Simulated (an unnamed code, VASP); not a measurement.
# SrCaTe2 in VASP and in the unnamed code

```xyz
4
Lattice="2.3359 1.3486 7.6338 -2.3359 1.3486 7.6338 0.0000 -2.6972 7.6338" Properties=species:S:1:pos:R:3 pbc="T T T"
Sr    2.3359    1.3486    7.6338
Ca    0.0000    0.0000   11.4507
Te    0.0000    0.0000    5.6279
Te    0.0000    0.0000   17.2735
```

Alike in both runs: task single point; functional r2SCAN; k mesh 6 × 6 × 6; no spin polarisation.

```csv
,VASP,unnamed code
version,VASP 6.6.1,unnamed code
potentials or method,"VASP PAW PBE potentials, release 64 (Sr_sv, Ca_sv, Te)","plane waves, PAW"
plane-wave cutoff (eV),520,500
occupations,"gaussian, width 0.01 eV",fixed
valence electrons in the cell,32,52
```

The unnamed code gave:

- gap on the k mesh at the Fermi level (eV): 2.12
- pressure (GPa): -1.0
- rms of the force components (eV/Å): 0.004

Question: Which values does VASP return?

Answer: gap on the k mesh at the Fermi level (eV): 2.10; pressure (GPa): -0.9; rms of the force components (eV/Å): 0.006.

VASP's potentials were made for PBE, not for r2SCAN. Atom by atom the forces differ by 0.002 eV/Å (rms over components). VASP's potentials hold 32 valence electrons a cell and the unnamed code's 52, so a difference there can come from the potentials and not from the codes.

Neither program's run includes spin-orbit coupling.

Run times:

- unnamed code: 10 s of wall time on 2 threads of an Arm Neoverse V1, started by `dft run input.yaml --threads 2 --pin off --max-ram 2764MiB --backend cpu --events-out ev --progress --plain --runs-dir out`.

Each run was timed once on a shared host, so it is rough. A run may also have computed things that aren't shown. The unnamed code was a development build. These times show the scale of the cost.
